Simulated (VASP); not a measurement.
# MgO in VASP: a series of runs

The runs below take MgO through single point, with PBE+D3(BJ).

Everything below comes from runs of VASP 6.6.1. Logs are shortened: lines on timing, memory, paths and dates and some standing lists are left out, and cuts for length are marked.

## (1) The cell of the first run

The cell holds a slab with vacuum, 2 atoms: a = 3.384 Å, b = 3.384 Å, c = 28.000 Å, α = 90.00°, β = 90.00°, γ = 120.00°.

## (2) Single point, PBE+D3(BJ)

The input, INCAR:

```
SYSTEM = MgO
ALGO = Normal
DIPOL = 0.5 0.5 0.500
EDIFF = 1E-6
ENCUT = 520
GGA = PE
GGA_COMPAT = .False.
IDIPOL = 3
ISIF = 2
ISMEAR = 0
IVDW = 12
LASPH = .True.
LCHARG = .False.
LDIPOL = .True.
LREAL = .False.
LWAVE = .False.
NBANDS = 11
NELM = 120
NELMDL = -8
PREC = Accurate
SIGMA = 0.02
```

The input, KPOINTS:

```
k-points
0
Gamma
  9 9 1
  0 0 0
```

The input, POSCAR:

```
MgO
1.0
    3.3840000000      0.0000000000      0.0000000000
   -1.6920000000      2.9306299664      0.0000000000
    0.0000000000      0.0000000000     28.0000000000
Mg O
1 1
Direct
    0.3333333333      0.6666666667      0.5101964286
    0.6666666667      0.3333333333      0.4898035714
```

Potentials or basis: VASP PAW PBE potentials, release 64 (Mg, O).

Launch:

```bash
cat potpaw_PBE.64/Mg/POTCAR potpaw_PBE.64/O/POTCAR > POTCAR
mpirun -np 1 vasp_std > vasp.out
```

OUTCAR:

```text
SYSTEM = MgO
   EDIFF = 1E-6
   ENCUT = 520
   GGA = PE
   ISIF = 2
   ISMEAR = 0
   IVDW = 12
   LASPH = .True.
   LREAL = .False.
   NELM = 120
   NELMDL = -8
   PREC = Accurate
 IVDW          = 12

 ion  position               nearest neighbor table
   1  0.333  0.667  0.510-   2 2.04   2 2.04   2 2.04
   2  0.667  0.333  0.490-   1 2.04   1 2.04   1 2.04

  LATTYP: Found a hexagonal cell.
 ALAT       =     3.3840000000
 C/A-ratio  =     8.2742316785

  Lattice vectors:

 A1 = (   3.3840000000,   0.0000000000,   0.0000000000)
 A2 = (  -1.6920000000,   2.9306299664,   0.0000000000)
 A3 = (   0.0000000000,   0.0000000000,  28.0000000000)

Analysis of symmetry for initial positions (statically):
=====================================================================
 Subroutine PRICEL returns:
 Original cell was already a primitive cell.

 Routine SETGRP: Setting up the symmetry group for a
 hexagonal supercell.

 Subroutine GETGRP returns: Found  6 space group operations
 (whereof  6 operations were pure point group operations)
 out of a pool of 24 trial point group operations.

The static configuration has the point symmetry C_3v.

Analysis of symmetry for dynamics (positions and initial velocities):
=====================================================================
 Subroutine PRICEL returns:
 Original cell was already a primitive cell.

 Routine SETGRP: Setting up the symmetry group for a
 hexagonal supercell.

 Subroutine GETGRP returns: Found  6 space group operations
 (whereof  6 operations were pure point group operations)
 out of a pool of 24 trial point group operations.

The dynamic configuration has the point symmetry C_3v.

 Subroutine INISYM returns: Found  6 space group operations
 (whereof  6 operations are pure point group operations),
 and found     1 'primitive' translations

----------------------------------------------------------------------------------------

                                     Primitive cell

  volume of cell :     277.6831

  direct lattice vectors                    reciprocal lattice vectors
     3.384000000  0.000000000  0.000000000     0.295508274  0.170611782  0.000000000
    -1.692000000  2.930629966  0.000000000     0.000000000  0.341223563  0.000000000
     0.000000000  0.000000000 28.000000000     0.000000000  0.000000000  0.035714286

  length of vectors
     3.384000000  3.384000000 28.000000000     0.341223563  0.341223563  0.035714286

  position of ions in fractional coordinates (direct lattice)
     0.333333333  0.666666667  0.510196429
     0.666666667  0.333333333  0.489803571

  ion indices of the primitive-cell ions
   primitive index   ion index
                 1           1
                 2           2

----------------------------------------------------------------------------------------

 KPOINTS: k-points

Automatic generation of k-mesh.
 Grid dimensions read from file:
 generate k-points for:    9    9    1

 Generating k-lattice:

  Cartesian coordinates                     Fractional coordinates (reciprocal lattice)
     0.032834253  0.018956865  0.000000000     0.111111111  0.000000000  0.000000000
     0.000000000  0.037913729  0.000000000     0.000000000  0.111111111  0.000000000
     0.000000000  0.000000000  0.035714286     0.000000000  0.000000000  1.000000000

  Length of vectors
     0.037913729  0.037913729  0.035714286

  Shift w.r.t. Gamma in fractional coordinates (k-lattice)
     0.000000000  0.000000000  0.000000000

 Subroutine IBZKPT returns following result:
 ===========================================

 Found     12 irreducible k-points:

 Following reciprocal coordinates:
            Coordinates               Weight
  0.000000  0.000000  0.000000      1.000000
  0.111111  0.000000  0.000000      6.000000
  0.222222 -0.000000  0.000000      6.000000
  0.333333 -0.000000  0.000000      6.000000
  0.444444 -0.000000  0.000000      6.000000
  0.111111  0.111111  0.000000      6.000000
  0.222222  0.111111  0.000000     12.000000
  0.333333  0.111111  0.000000     12.000000
  0.444444  0.111111  0.000000      6.000000
  0.222222  0.222222  0.000000      6.000000
  0.333333  0.222222  0.000000     12.000000
  0.333333  0.333333  0.000000      2.000000
   k-points           NKPTS =     12   k-points in BZ     NKDIM =     12   number of bands    NBANDS=     11
   number of dos      NEDOS =    301   number of ions     NIONS =      2
   total plane-waves  NPLWV = 164640
   dimension x,y,z NGX =    28 NGY =   28 NGZ =  210
   dimension x,y,z NGXF=    56 NGYF=   56 NGZF=  420
   ions per type =               1   1
   NGX,Y,Z   is equivalent  to a cutoff of  13.76, 13.76, 12.47 a.u.
   NGXF,Y,Z  is equivalent  to a cutoff of  27.51, 27.51, 24.94 a.u.
 SYSTEM =  MgO
   PREC   = accura    normal or accurate (medium, high low for compatibility)
   ISTART =      0    job   : 0-new  1-cont  2-samecut
   ICHARG =      2    charge: 1-file 2-atom 10-const
   ISPIN  =      1    spin polarized calculation?
   LNONCOLLINEAR =      F non collinear calculations
   LSORBIT =      F    spin-orbit coupling
   LASPH  =      T    aspherical Exc in radial PAW
   ENCUT  =  520.0 eV  38.22 Ry    6.18 a.u.   6.29  6.29 52.06*2*pi/ulx,y,z
   NELM   =    120;   NELMIN=  2; NELMDL= -8     # of ELM steps
   EDIFF  = 0.1E-05   stopping-criterion for ELM
   LREAL  =      F    real-space projection
   EDIFFG = 0.1E-04   stopping-criterion for IOM
   NSW    =      0    number of steps for IOM
   IBRION =     -1    ionic relax: 0-MD 1-quasi-New 2-CG
   NFREE  =      0    steps in history (QN), initial steepest desc. (CG)
   ISIF   =      2    stress and relaxation
   ISYM   =      2    0-nonsym 1-usesym 2-fastsym
   POTIM  = 0.5000    time-step for ionic-motion
   TEBEG  =    0.0;   TEEND  =   0.0 temperature during run
   PSTRESS=    0.0 pullay stress
   NELECT =       8.0000    total number of electrons
   NUPDOWN=      -1.0000    fix difference up-down
   EMIN   =  10.00;   EMAX   =-10.00  energy-range for DOS
   EFERMI =   0.00;   METHOD = LEGACY
   ISMEAR =     0;   SIGMA  =   0.02  broadening in eV -4-tet -1-fermi 0-gaus
   EFERMI_NEDOS =   21; number of points for ismear=-14 and -15
   IALGO  =     38    algorithm
   IMIX   =      4    mixing-type and parameters
     AMIX     =   0.40;   BMIX     =  1.00
     AMIX_MAG =   1.60;   BMIX_MAG =  1.00
  volume/ion in A,a.u.               =     138.84       936.95
  Fermi-wavevector in a.u.,A,eV,Ry     =   0.501867  0.948391  3.426902  0.251870
  Thomas-Fermi vector in A             =   1.510595
   LORBIT       =      0    0 simple, 1 ext, 2 COOP (PROOUT), +10 PAW based schemes
   GGA     = PE    functional components
   LHFCALC =     F    Hartree Fock is set to
   AEXX    =    0.0000 exact exchange contribution
   IVDW    =    12    specifies the selected vdW correction
   LEPSILON=     F    determine dielectric tensor
   LRPA    =     F    only Hartree local field effects (RPA)
 non-spin polarized calculation
 Gauss-broadening in eV      SIGMA  =   0.02
  energy-cutoff  :      520.00
  volume of cell :      277.68
 maximum number of plane-waves:      7545
 NGX is ok and might be reduce to    28
   NGX = 13   NGY = 13   NGZ =105

 number of electron       8.0000002 magnetization

 dipolmoment           0.000000      0.000000     -0.234381 electrons x Angstroem

 Free energy of the ion-electron system (eV)
  ---------------------------------------------------
  ext. energy  EPLUGINS =         0.00000000
  ---------------------------------------------------
  free energy    TOTEN  =       -10.10418243 eV

  energy without entropy =      -10.10418243  energy(sigma->0) =      -10.10418243

 E-fermi :  -5.0945     XC(G=0):  -1.4069

 val. band max:       -5.2123467531   @ k =   0.0000   0.0000   0.0000
 cond. band min:      -3.4820731289   @ k =   0.0000   0.0000   0.0000
 fundamental gap:      1.7302736243
 Fermi energy:        -5.0945243022

 k-point     1 :       0.0000    0.0000    0.0000
  band No.  band energies     occupation
      1     -20.2998      2.00000
      2      -6.5372      2.00000
      3      -5.2123      2.00000
      4      -5.2123      2.00000
      5      -3.4821      0.00000
      6      -1.5189      0.00000
      7      -0.9770      0.00000
      8      -0.0333      0.00000
      9       1.0613      0.00000
     10       2.0132      0.00000
     11       2.7061      0.00000

 k-point     2 :       0.1111    0.0000    0.0000
  band No.  band energies     occupation
      1     -20.2641      2.00000
      2      -6.4590      2.00000
      3      -5.4851      2.00000
      4      -5.2485      2.00000
      5      -3.2700      0.00000
      6      -1.2920      0.00000
      7      -0.7471      0.00000
      8       0.2108      0.00000
      9       1.3204      0.00000
     10       2.2132      0.00000
     11       2.9245      0.00000

 k-point     3 :       0.2222   -0.0000    0.0000
  band No.  band energies     occupation
      1     -20.1722      2.00000
      2      -6.4360      2.00000
      3      -5.8266      2.00000
      4      -5.3381      2.00000
      5      -2.7494      0.00000
      6      -0.6374      0.00000
      7      -0.0857      0.00000
      8       0.8973      0.00000
      9       2.0445      0.00000
     10       2.7760      0.00000
     11       3.5646      0.00000
[... 99 lines left out ...]
 k-point    11 :       0.3333    0.2222    0.0000
  band No.  band energies     occupation
      1     -19.9631      2.00000
      2      -6.8564      2.00000
      3      -6.0624      2.00000
      4      -5.3137      2.00000
      5      -0.3801      0.00000
      6       1.3047      0.00000
      7       2.5054      0.00000
      8       3.0091      0.00000
      9       3.3744      0.00000
     10       4.1410      0.00000
     11       4.4935      0.00000

 k-point    12 :       0.3333    0.3333    0.0000
  band No.  band energies     occupation
      1     -19.9443      2.00000
      2      -6.5495      2.00000
      3      -6.5070      2.00000
      4      -5.2568      2.00000
      5       0.5156      0.00000
      6       0.9515      0.00000
      7       2.1980      0.00000
      8       4.1456      0.00000
      9       4.2365      0.00000
     10       4.3765      0.00000
     11       4.7398      0.00000

------------------------ aborting loop because EDIFF is reached ----------------------------------------

 vacuum level on the upper side and lower side of the slab       (xc-potential included)        -2.143         2.087

 Edisp (eV)   -0.15078

 E8    (eV) :    -0.0631

  FORCE on cell =-STRESS in cart. coord.  units (eV):
  Direction    XX          YY          ZZ          XY          YZ          ZX
  --------------------------------------------------------------------------------------
  -------------------------------------------------------------------------------------
  Total      -2.43599    -2.43599    -1.62724     0.00000     0.00000     0.00000
  in kB     -14.05517   -14.05517    -9.38885     0.00000     0.00000     0.00000
  external pressure =      -12.50 kB  Pullay stress =        0.00 kB

 VOLUME and BASIS-vectors are now :
 -----------------------------------------------------------------------------
  energy-cutoff  :      520.00
  volume of cell :      277.68
      direct lattice vectors                 reciprocal lattice vectors
     3.384000000  0.000000000  0.000000000     0.295508274  0.170611782  0.000000000
    -1.692000000  2.930629966  0.000000000     0.000000000  0.341223563  0.000000000
     0.000000000  0.000000000 28.000000000     0.000000000  0.000000000  0.035714286

 POSITION                                       TOTAL-FORCE (eV/Angst)
 -----------------------------------------------------------------------------------
     -0.00000      1.95375     14.28550         0.000000      0.000000     -2.843258
      1.69200      0.97688     13.71450        -0.000000      0.000000      2.843258
 -----------------------------------------------------------------------------------
    total drift:                                0.000000      0.000000     -0.000475

  FREE ENERGIE OF THE ION-ELECTRON SYSTEM (eV)
  ---------------------------------------------------
  free  energy   TOTEN  =       -10.2549610665 eV

  energy  without entropy=      -10.2549610665  energy(sigma->0) =      -10.25496107

 vacuum level on the upper side and lower side of the slab        -1.597         2.710
```

It took 67 s on 1 thread of Intel Xeon 8481C, shared host; peak memory 0.42 GiB.

What came out:

```
Free energy                : -10.2550 eV
Largest force              : 2.843 eV/Å
Band gap on the k mesh     : 1.73 eV
Dispersion energy per atom : -0.075 eV
```

Forces in eV/Å, atoms in the order of the input:
```
Mg   0.000  0.000 -2.843
O    0.000  0.000  2.843
```

## (3) Single point, PBE+D3(BJ)

This run uses another cell than the first one.

The input, INCAR:

```
SYSTEM = MgO
  PREC = Accurate
  ENCUT = 520
  EDIFF = 1E-6
  ISMEAR = 0
  SIGMA = 0.02
  LREAL = .FALSE.
  LASPH = .TRUE.
  NELM = 120
  ALGO = Normal
  ISIF = 2
  LWAVE = .FALSE.
  LCHARG = .TRUE.
  LDIPOL = .TRUE.
  IDIPOL = 3
  DIPOL = 0.5 0.5 0.500
  GGA = PE
  IVDW = 12
  LELF = .TRUE.
  LVHAR = .TRUE.
  LVACPOTAV = .TRUE.
  NBANDS = 11
  GGA_COMPAT = .FALSE.
  NELMDL = -8
```

The input, KPOINTS:

```
Automatic mesh
0
G
  9 9 1
  0 0 0
```

The input, POSCAR:

```
MgO
1.0
    3.1300000000      0.0000000000      0.0000000000
   -1.5650000000      2.7106595138      0.0000000000
    0.0000000000      0.0000000000     28.0000000000
Mg O
1 1
Direct
    0.3333333333      0.6666666667      0.5178571429
    0.6666666667      0.3333333333      0.4821428571
```

Potentials or basis: VASP PAW PBE potentials, release 64 (Mg, O).

Launch:

```bash
cat potpaw_PBE.64/Mg/POTCAR potpaw_PBE.64/O/POTCAR > POTCAR
mpirun -np 1 vasp_std > vasp.out
```

Run time: 62 s. Hardware: 1 thread of Intel Xeon 8481C, shared host; peak memory 0.34 GiB.

It converged, with:

```yaml
Free_energy: -8.8435 eV
Largest_force: 4.280 eV/Å
Band_gap_on_the_k_mesh: zero (filled and empty bands touch)
Dispersion_energy_per_atom: -0.087 eV
```

Forces in eV/Å, atoms in the order of the input:
```
Mg   0.000  0.000 -4.280
O    0.000  0.000  4.280
```

Levels at points of the mesh, in eV from the Fermi level:
```tsv
k point	band 2	band 3	band 4	band 5	band 6	band 7
(0.00, 0.00, 0.00)	-3.25	-0.12	0.00	0.00	2.37	3.00
```

## (4) Single point, PBE+D3(BJ)

This run uses another cell than the first one.

The input, INCAR:

```
ALGO = Normal ; DIPOL = 0.5 0.5 0.500
EDIFF = 1E-6 ; ENCUT = 520
GGA = PE ; GGA_COMPAT = F
IDIPOL = 3 ; ISIF = 2
ISMEAR = 0 ; IVDW = 12
LASPH = T ; LCHARG = F
LDIPOL = T ; LREAL = F
LWAVE = F ; NBANDS = 11
NELM = 120 ; NELMDL = -8
PREC = Accurate ; SIGMA = 0.02
```

The input, KPOINTS:

```
k-points
0
Gamma
  9 9 1
```

The input, POSCAR:

```
MgO
1.0
    3.3410000000      0.0000000000      0.0000000000
   -1.6705000000      2.8933908740      0.0000000000
    0.0000000000      0.0000000000     28.0000000000
Mg O
1 1
Direct
    0.3333333333      0.6666666667      0.5127500000
    0.6666666667      0.3333333333      0.4872500000
```

Potentials or basis: VASP PAW PBE potentials, release 64 (Mg, O).

Launch:

```bash
cat potpaw_PBE.64/Mg/POTCAR potpaw_PBE.64/O/POTCAR > POTCAR
mpirun -np 1 vasp_std > vasp.out
```

OUTCAR:

```text
EDIFF = 1E-6
   ENCUT = 520
   GGA = PE
   ISIF = 2
   ISMEAR = 0
   IVDW = 12
   LASPH = T
   LREAL = F
   NELM = 120
   NELMDL = -8
   PREC = Accurate
 IVDW          = 12

 ion  position               nearest neighbor table
   1  0.333  0.667  0.513-   2 2.06   2 2.06   2 2.06
   2  0.667  0.333  0.487-   1 2.06   1 2.06   1 2.06

  LATTYP: Found a hexagonal cell.
 ALAT       =     3.3410000000
 C/A-ratio  =     8.3807243340

  Lattice vectors:

 A1 = (   3.3410000000,   0.0000000000,   0.0000000000)
 A2 = (  -1.6705000000,   2.8933908740,   0.0000000000)
 A3 = (   0.0000000000,   0.0000000000,  28.0000000000)

Analysis of symmetry for initial positions (statically):
=====================================================================
 Subroutine PRICEL returns:
 Original cell was already a primitive cell.

 Routine SETGRP: Setting up the symmetry group for a
 hexagonal supercell.

 Subroutine GETGRP returns: Found  6 space group operations
 (whereof  6 operations were pure point group operations)
 out of a pool of 24 trial point group operations.

[... 167 lines left out ...]
      7      -1.3168      0.00000
      8      -0.3394      0.00000
      9       0.8592      0.00000
     10       1.9749      0.00000
     11       2.8983      0.00000
[... 141 lines left out ...]
 k-point    12 :       0.3333    0.3333    0.0000
  band No.  band energies     occupation
      1     -20.0120      2.00000
      2      -6.5509      2.00000
      3      -6.4854      2.00000
      4      -5.4335      2.00000
      5       0.0269      0.00000
      6       0.3233      0.00000
      7       1.5251      0.00000
      8       3.8768      0.00000
      9       4.0035      0.00000
     10       4.1231      0.00000
     11       4.5372      0.00000

------------------------ aborting loop because EDIFF is reached ----------------------------------------

 vacuum level on the upper side and lower side of the slab       (xc-potential included)        -2.512         2.448

 Edisp (eV)   -0.15418

 E8    (eV) :    -0.0644

  FORCE on cell =-STRESS in cart. coord.  units (eV):
  Direction    XX          YY          ZZ          XY          YZ          ZX
  --------------------------------------------------------------------------------------
  -------------------------------------------------------------------------------------
  Total      -2.02075    -2.02075    -2.45252     0.00000     0.00000    -0.00000
  in kB     -11.96138   -11.96138   -14.51716     0.00000     0.00000    -0.00000
  external pressure =      -12.81 kB  Pullay stress =        0.00 kB

 VOLUME and BASIS-vectors are now :
 -----------------------------------------------------------------------------
  energy-cutoff  :      520.00
  volume of cell :      270.67
      direct lattice vectors                 reciprocal lattice vectors
     3.341000000  0.000000000  0.000000000     0.299311583  0.172807623  0.000000000
    -1.670500000  2.893390874  0.000000000     0.000000000  0.345615246  0.000000000
     0.000000000  0.000000000 28.000000000     0.000000000  0.000000000  0.035714286

 POSITION                                       TOTAL-FORCE (eV/Angst)
 -----------------------------------------------------------------------------------
     -0.00000      1.92893     14.35700        -0.000000      0.000000     -3.438954
      1.67050      0.96446     13.64300         0.000000     -0.000000      3.438954
 -----------------------------------------------------------------------------------
    total drift:                                0.000000     -0.000000     -0.000251

  FREE ENERGIE OF THE ION-ELECTRON SYSTEM (eV)
  ---------------------------------------------------
  free  energy   TOTEN  =        -9.8611017274 eV

  energy  without entropy=       -9.8611017274  energy(sigma->0) =       -9.86110173

 vacuum level on the upper side and lower side of the slab        -1.935         3.097
```

stdout:

```text
POSCAR found type information on POSCAR MgO
 POSCAR found :  2 types and       2 ions
 scaLAPACK will be used
 LDA part: xc-table for (Slater+PW92), standard interpolation
 POSCAR, INCAR and KPOINTS ok, starting setup
 FFT: planning ... GRIDC
 FFT: planning ... GRID_SOFT
 FFT: planning ... GRID
 WAVECAR not read
 entering main loop
```

Run time: 83 s. Hardware: 1 thread of Intel Xeon 8481C, shared host; peak memory 0.42 GiB.

Results:

```yaml
Free_energy: -9.8611 eV
Largest_force: 3.439 eV/Å
Band_gap_on_the_k_mesh: 1.16 eV
Dispersion_energy_per_atom: -0.077 eV
```

Forces in eV/Å, atoms in the order of the input:
```
Mg   0.000  0.000 -3.439
O    0.000  0.000  3.439
```

Levels at points of the mesh, in eV from the valence-band top:
| k point | band 1 | band 2 | band 3 | band 4 | band 5 | band 6 | band 7 | band 8 | band 9 |
| --- | --- | --- | --- | --- | --- | --- | --- | --- | --- |
| (0.00, 0.00, 0.00) | -15.25 | -1.82 | 0.00 | 0.00 | 1.16 | 3.25 | 3.82 | 4.79 | 5.99 |

(Part 1 of 2 ends here.)

The gap in the log of VASP goes by the Fermi energy; the results here count the filled bands.